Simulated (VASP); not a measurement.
# CH3 in VASP: single point with PBE

Aim: the single point of CH3 with PBE.

All numbers are computed with VASP 6.6.1; they aren't measurements. Logs are shortened: lines on timing, memory, paths and dates and some standing lists are left out, and cuts for length are marked.

## Step 1: The cell of the first run

The cell holds a molecule in a box, 4 atoms: a = 15.000 Å, b = 15.500 Å, c = 16.000 Å, α = 90.00°, β = 90.00°, γ = 90.00°.

## Step 2: Single point, PBE, collinear spin

Input file INCAR:

```
PREC = Accurate
ENCUT = 520
EDIFF = 1E-6
ISMEAR = 0
SIGMA = 0.005
LREAL = F
LASPH = T
NELM = 200
ALGO = Normal
ISIF = 2
LWAVE = F
LCHARG = F
ISPIN = 2
MAGMOM = 1 0 0 0
LORBIT = 11
GGA = PE
NBANDS = 16
ISYM = 0
GGA_COMPAT = F
NELMDL = -8
```

Input file KPOINTS:

```
regular mesh
0
Gamma
  1 1 1
```

Input file POSCAR:

```
H3C
1.0
   15.0000000000      0.0000000000      0.0000000000
    0.0000000000     15.5000000000      0.0000000000
    0.0000000000      0.0000000000     16.0000000000
C H
1 3
Direct
    0.4999995345      0.4999998551      0.4999954976
    0.5723731141      0.4994465678      0.4988277619
    0.4643400114      0.5609209796      0.5021304597
    0.4632873400      0.4396325974      0.4990462807
```

Potentials or basis: VASP PAW PBE potentials, release 64 (C, H).

Run with:

```
$ cat potpaw_PBE.64/C/POTCAR potpaw_PBE.64/H/POTCAR > POTCAR
$ mpirun -np 1 vasp_gam > vasp.out
```

OUTCAR:

```text
PREC = Accurate
   ENCUT = 520
   EDIFF = 1E-6
   ISMEAR = 0
   LREAL = F
   LASPH = T
   NELM = 200
   ISIF = 2
   ISPIN = 2
   LORBIT = 11
   GGA = PE
   ISYM = 0
   NELMDL = -8

 ion  position               nearest neighbor table
   1  0.500  0.500  0.500-   3 1.09   2 1.09   4 1.09
   2  0.572  0.499  0.499-   1 1.09
   3  0.464  0.561  0.502-   1 1.09
   4  0.463  0.440  0.499-   1 1.09

IMPORTANT INFORMATION: All symmetrisations will be switched off!
NOSYMM: (Re-)initialisation of all symmetry stuff for point group C_1.

----------------------------------------------------------------------------------------

                                     Primitive cell

  volume of cell :    3720.0000

  direct lattice vectors                    reciprocal lattice vectors
    15.000000000  0.000000000  0.000000000     0.066666667  0.000000000  0.000000000
     0.000000000 15.500000000  0.000000000     0.000000000  0.064516129  0.000000000
     0.000000000  0.000000000 16.000000000     0.000000000  0.000000000  0.062500000

  length of vectors
    15.000000000 15.500000000 16.000000000     0.066666667  0.064516129  0.062500000

  position of ions in fractional coordinates (direct lattice)
     0.499999534  0.499999855  0.499995498
     0.572373114  0.499446568  0.498827762
     0.464340011  0.560920980  0.502130460
     0.463287340  0.439632597  0.499046281

  ion indices of the primitive-cell ions
   primitive index   ion index
                 1           1
                 2           2
                 3           3
                 4           4

----------------------------------------------------------------------------------------

 KPOINTS: regular mesh

Automatic generation of k-mesh.
 Grid dimensions read from file:
 generate k-points for:    1    1    1

 Generating k-lattice:

  Cartesian coordinates                     Fractional coordinates (reciprocal lattice)
     0.066666667  0.000000000  0.000000000     1.000000000  0.000000000  0.000000000
     0.000000000  0.064516129  0.000000000     0.000000000  1.000000000  0.000000000
     0.000000000  0.000000000  0.062500000     0.000000000  0.000000000  1.000000000

  Length of vectors
     0.066666667  0.064516129  0.062500000

  Shift w.r.t. Gamma in fractional coordinates (k-lattice)
     0.000000000  0.000000000  0.000000000

 Subroutine IBZKPT returns following result:
 ===========================================

 Found      1 irreducible k-points:

 Following reciprocal coordinates:
            Coordinates               Weight
  0.000000  0.000000  0.000000      1.000000
   k-points           NKPTS =      1   k-points in BZ     NKDIM =      1   number of bands    NBANDS=     16
   number of dos      NEDOS =    301   number of ions     NIONS =      4
   total plane-waves  NPLWV = ******
   dimension x,y,z NGX =   112 NGY =  120 NGZ =  120
   dimension x,y,z NGXF=   224 NGYF=  240 NGZF=  240
   ions per type =               1   3
   NGX,Y,Z   is equivalent  to a cutoff of  12.41, 12.87, 12.47 a.u.
   NGXF,Y,Z  is equivalent  to a cutoff of  24.83, 25.74, 24.94 a.u.
 SYSTEM =  unknown system
   PREC   = accura    normal or accurate (medium, high low for compatibility)
   ISTART =      0    job   : 0-new  1-cont  2-samecut
   ICHARG =      2    charge: 1-file 2-atom 10-const
   ISPIN  =      2    spin polarized calculation?
   LNONCOLLINEAR =      F non collinear calculations
   LSORBIT =      F    spin-orbit coupling
   LASPH  =      T    aspherical Exc in radial PAW
   ENCUT  =  520.0 eV  38.22 Ry    6.18 a.u.  27.89 28.82 29.75*2*pi/ulx,y,z
   NELM   =    200;   NELMIN=  2; NELMDL= -8     # of ELM steps
   EDIFF  = 0.1E-05   stopping-criterion for ELM
   LREAL  =      F    real-space projection
   EDIFFG = 0.1E-04   stopping-criterion for IOM
   NSW    =      0    number of steps for IOM
   IBRION =     -1    ionic relax: 0-MD 1-quasi-New 2-CG
   NFREE  =      0    steps in history (QN), initial steepest desc. (CG)
   ISIF   =      2    stress and relaxation
   ISYM   =      0    0-nonsym 1-usesym 2-fastsym
   POTIM  = 0.5000    time-step for ionic-motion
   TEBEG  =    0.0;   TEEND  =   0.0 temperature during run
   PSTRESS=    0.0 pullay stress
   NELECT =       7.0000    total number of electrons
   NUPDOWN=      -1.0000    fix difference up-down
   EMIN   =  10.00;   EMAX   =-10.00  energy-range for DOS
   EFERMI =   0.00;   METHOD = LEGACY
   ISMEAR =     0;   SIGMA  =   0.01  broadening in eV -4-tet -1-fermi 0-gaus
   EFERMI_NEDOS =   21; number of points for ismear=-14 and -15
   IALGO  =     38    algorithm
   IMIX   =      4    mixing-type and parameters
     AMIX     =   0.40;   BMIX     =  1.00
     AMIX_MAG =   1.60;   BMIX_MAG =  1.00
  volume/ion in A,a.u.               =     930.00      6275.95
  Fermi-wavevector in a.u.,A,eV,Ry     =   0.202113  0.381937  0.555791  0.040849
  Thomas-Fermi vector in A             =   0.958629
   LORBIT       =     11    0 simple, 1 ext, 2 COOP (PROOUT), +10 PAW based schemes
   GGA     = PE    functional components
   LHFCALC =     F    Hartree Fock is set to
   AEXX    =    0.0000 exact exchange contribution
   IVDW    =     0    specifies the selected vdW correction
   LEPSILON=     F    determine dielectric tensor
   LRPA    =     F    only Hartree local field effects (RPA)
 spin polarized calculation
 Gauss-broadening in eV      SIGMA  =   0.01
  energy-cutoff  :      520.00
  volume of cell :     3720.00
 maximum number of plane-waves:     50071
 NGX is ok and might be reduce to   112

 number of electron       6.9999999 magnetization       1.0000000

 Free energy of the ion-electron system (eV)
  ---------------------------------------------------
  ext. energy  EPLUGINS =         0.00000000
  ---------------------------------------------------
  free energy    TOTEN  =       -18.16702119 eV

  energy without entropy =      -18.16702119  energy(sigma->0) =      -18.16702119

 E-fermi :  -5.3665     XC(G=0):  -0.1961

 val. band max:       -5.4004497518   @ k =   0.0000   0.0000   0.0000
 cond. band min:      -2.8766525025   @ k =   0.0000   0.0000   0.0000
 fundamental gap:      2.5237972493
 Fermi energy:        -5.3665158817

 spin component 1

 k-point     1 :       0.0000    0.0000    0.0000
  band No.  band energies     occupation
      1     -16.8413      1.00000
      2     -10.1888      1.00000
      3     -10.1886      1.00000
      4      -5.4004      1.00000
      5      -0.4793      0.00000
      6       0.2093      0.00000
      7       0.3995      0.00000
      8       0.4070      0.00000
      9       0.4271      0.00000
     10       0.5717      0.00000
     11       0.6137      0.00000
     12       0.9708      0.00000
     13       0.9891      0.00000
     14       0.9916      0.00000
     15       0.9967      0.00000
 Fermi energy:        -5.3665158817

 spin component 2

 k-point     1 :       0.0000    0.0000    0.0000
  band No.  band energies     occupation
      1     -15.9058      1.00000
      2      -9.9253      1.00000
      3      -9.9252      1.00000
      4      -2.8767      0.00000
      5      -0.2656      0.00000
      6       0.2641      0.00000
      7       0.4764      0.00000
      8       0.5078      0.00000
      9       0.5698      0.00000
     10       0.6068      0.00000
     11       0.6345      0.00000
     12       1.0086      0.00000
     13       1.0221      0.00000
     14       1.0332      0.00000
     15       1.1531      0.00000
 [bands above 15 left out]

------------------------ aborting loop because EDIFF is reached ----------------------------------------

  FORCE on cell =-STRESS in cart. coord.  units (eV):
  Direction    XX          YY          ZZ          XY          YZ          ZX
  --------------------------------------------------------------------------------------
  -------------------------------------------------------------------------------------
  Total       -0.0228802     -0.0236437     -0.0508502     -0.0006585      0.0007603     -0.0006892
  in kB       -0.0098543     -0.0101832     -0.0219008     -0.0002836      0.0003275     -0.0002968
  external PRESSURE =      -0.0139794 kB  Pullay stress =       0.0000000 kB

 VOLUME and BASIS-vectors are now :
 -----------------------------------------------------------------------------
  energy-cutoff  :      520.00
  volume of cell :     3720.00
      direct lattice vectors                 reciprocal lattice vectors
    15.000000000  0.000000000  0.000000000     0.066666667  0.000000000  0.000000000
     0.000000000 15.500000000  0.000000000     0.000000000  0.064516129  0.000000000
     0.000000000  0.000000000 16.000000000     0.000000000  0.000000000  0.062500000

 POSITION                                       TOTAL-FORCE (eV/Angst)
 -----------------------------------------------------------------------------------
      7.49999      7.75000      7.99993        -0.000136     -0.000666      0.000297
      8.58560      7.74142      7.98124         0.018531     -0.000326     -0.000565
      6.96510      8.69428      8.03409        -0.009341      0.016225      0.000785
      6.94931      6.81431      7.98474        -0.009054     -0.015234     -0.000517
 -----------------------------------------------------------------------------------
    total drift:                               -0.000069      0.000043     -0.000259

  FREE ENERGIE OF THE ION-ELECTRON SYSTEM (eV)
  ---------------------------------------------------
  free  energy   TOTEN  =       -18.1670211920 eV

  energy  without entropy=      -18.1670211920  energy(sigma->0) =      -18.16702119

 total charge

# of ion       s       p       d       tot
------------------------------------------
    1        0.851   1.663   0.000   2.514
    2        0.640   0.048   0.000   0.688
    3        0.640   0.048   0.000   0.688
    4        0.640   0.048   0.000   0.688
--------------------------------------------------
tot          2.771   1.807   0.000   4.579

 magnetization (x)

# of ion       s       p       d       tot
------------------------------------------
    1        0.029   0.447   0.000   0.476
    2       -0.015   0.008   0.000  -0.007
    3       -0.015   0.008   0.000  -0.007
    4       -0.015   0.008   0.000  -0.007
--------------------------------------------------
tot         -0.017   0.471   0.000   0.454
```

Wall time 12 min (1 thread of Intel Xeon 8259CL, shared host); peak memory 3.5 GiB.

What came out:

```yaml
Free_energy: -18.1670 eV
Largest_force: 0.019 eV/Å
Gap_between_the_frontier_levels: 2.52 eV
Net_moment: 1.00 μB per cell
Site_moments: C +0.48; H -0.01 μB
Valence_electrons_inside_the_program's_atomic_spheres: C 2.51; H 0.69
```

Forces on the atoms (eV/Å):
```
C    0.000 -0.001  0.000
H    0.019  0.000 -0.001
H   -0.009  0.016  0.001
H   -0.009 -0.015 -0.001
```
